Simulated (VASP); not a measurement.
Set up this calculation in VASP 6.6.1, as the native input.

```yaml
Task: single point
Functional: PBE
Potentials_or_basis: VASP PAW PBE potentials, release 64 (Ti_sv, O)
Cutoff: 600 eV
k_mesh: 8 × 8 × 8
Occupations: fermi-dirac, width 0.0612256 eV
Spin: no spin polarisation
Dipole_correction: no
Further_INCAR_settings: ALGO = Normal; EDIFF = 1e-06; NBANDS = 53
```

The structure of Ti2O3 lies in POSCAR:

```
Ti2O3
1.0
    4.8014322466      0.0000000000      0.0000000000
    0.0000000000      4.8014322466      0.0000000000
    0.0000000000      0.0000000000      4.8014322466
Ti O
4 6
Direct
    0.2500000000      0.2500000000      0.2500000000
    0.7500000000      0.7500000000      0.2500000000
    0.7500000000      0.2500000000      0.7500000000
    0.2500000000      0.7500000000      0.7500000000
    0.5000000000      0.0000000000      0.0000000000
    0.0000000000      0.5000000000      0.0000000000
    0.0000000000      0.0000000000      0.5000000000
    0.5000000000      0.5000000000      0.0000000000
    0.5000000000      0.0000000000      0.5000000000
    0.0000000000      0.5000000000      0.5000000000
```

The input as run:

INCAR

```
  PREC = Accurate
  ENCUT = 600
  EDIFF = 1E-6
  ISMEAR = -1
  SIGMA = 0.06122561905347299
  LREAL = F
  LASPH = T
  NELM = 120
  ALGO = Normal
  ISIF = 2
  LWAVE = F
  LCHARG = F
  GGA = PE
  NBANDS = 53
  GGA_COMPAT = F
```

KPOINTS

```
Automatic mesh
0
Gamma
  8 8 8
```

Potentials or basis: VASP PAW PBE potentials, release 64 (Ti_sv, O).

Launch:

```console
$ cat potpaw_PBE.64/Ti_sv/POTCAR potpaw_PBE.64/O/POTCAR > POTCAR
$ mpirun -np 1 vasp_std > vasp.out
```

Results of the run:

- Pressure: -3.5 GPa
- Band gap on the k mesh: zero (bands 42 and 43 overlap by 0.27 eV)

Caveat: the cell stands under tension; semilocal functionals often make such compounds metallic where correlation or magnetic order opens a gap, which also shifts bond lengths.

It took 4.9 min on 1 thread of Oxide Virtual Turin-like Processor (shared host), peak memory 0.31 GiB.
